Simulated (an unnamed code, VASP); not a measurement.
**Two plane-wave programs on Rh**

```xyz
2
Lattice="0.0000 2.6479 2.6479 2.6479 0.0000 2.6479 2.6479 2.6479 0.0000" Properties=species:S:1:pos:R:3 pbc="T T T"
Rh    0.6620    0.6620    0.6620
Rh    4.6338    4.6338    4.6338
```

Alike in both runs: task relaxation of cell and atoms; functional r2SCAN; k mesh 10 × 10 × 10; occupations fermi-dirac, width 0.05 eV; collinear spin.

```csv
,VASP,unnamed code
version,VASP 6.6.1,unnamed code
potentials or method,"VASP PAW PBE potentials, release 64 (Rh_pv)","plane waves (500 eV) with PAW, scalar-relativistic"
plane-wave cutoff (eV),600,500
valence electrons in the cell,30,34
```

|  | VASP | unnamed code | unnamed code less VASP |
| --- | --- | --- | --- |
| net moment per atom (μB) | 0.00 | 0.00 | 0.000 |
| relaxed volume (Å³/atom) | 20.45 | 20.37 | -0.077 |
| relaxed length of the cell vector where the two differ most in proportion (Å) | 3.867 | 3.862 | -0.0048 |

VASP's potentials were made for PBE, not for r2SCAN. VASP's potentials hold 30 valence electrons a cell and the unnamed code's 34, so a difference there can come from the potentials and not from the codes. The unnamed code's warnings: seeded moment not kept.
